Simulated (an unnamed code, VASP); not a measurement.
# Two plane-wave programs on AlNi

```
CELL_PARAMETERS angstrom
2.89272 0.00000 0.00000
0.00000 2.89272 0.00000
0.00000 0.00000 2.89272
ATOMIC_POSITIONS crystal
Al 0.97926 0.98617 0.00000
Ni 0.50954 0.50636 0.50000
```

Change from the starting cell: mode 4 frozen in at -0.060 Å and mode 5 at -0.040 Å (largest displacements).

Alike in both runs: task single point; functional PBE; k mesh 16 × 16 × 16; occupations gaussian, width 0.15 eV; no spin polarisation.

```csv
,VASP,unnamed code
version,VASP 6.6.1,unnamed code
potentials or method,"VASP PAW PBE potentials, release 64 (Al, Ni)","scalar-relativistic, plane waves, PAW"
plane-wave cutoff (eV),520,520
valence electrons in the cell,13,21
```

The unnamed code gave:

| Property | Result |
| --- | --- |
| gap on the k mesh at the Fermi level (eV) | none |
| pressure (GPa) | 0.7 |
| traceless stress, the component that is largest in VASP (GPa) | 0.71 |
| rms of the force components (eV/Å) | 0.349 |

Q: Which values does VASP return?

A: gap on the k mesh at the Fermi level (eV): none; pressure (GPa): 0.7; traceless stress, the component that is largest in VASP (GPa): 0.71; rms of the force components (eV/Å): 0.352.

Atom by atom the forces differ by 0.003 eV/Å (rms over components). A gap of «none» marks a metal or a gap that the smearing closes. The functional is the same, so the differences come from potentials, cutoffs and numerics. VASP's potentials hold 13 valence electrons a cell and the unnamed code's 21, so a difference there can come from the potentials and not from the codes.

How long it took:

|  | VASP | unnamed code |
| --- | --- | --- |
| wall time | not given | 48 s |
| run on | 1 core | 2 threads |
| processor | Intel Xeon Platinum 8259CL (Skylake/Cascade Lake) | Arm Neoverse N1 |
| launch command | `mpirun -np 1 vasp_std > vasp.out` | `dft run input.yaml --threads 2 --pin off --max-ram 4096MiB --backend cpu --events-out ev --progress --plain --runs-dir out` |

Each time is that of a single run on a host shared with other jobs, which can slow it. A run may also have computed things that aren't shown. The unnamed code was a development build. These times show the scale of the cost.
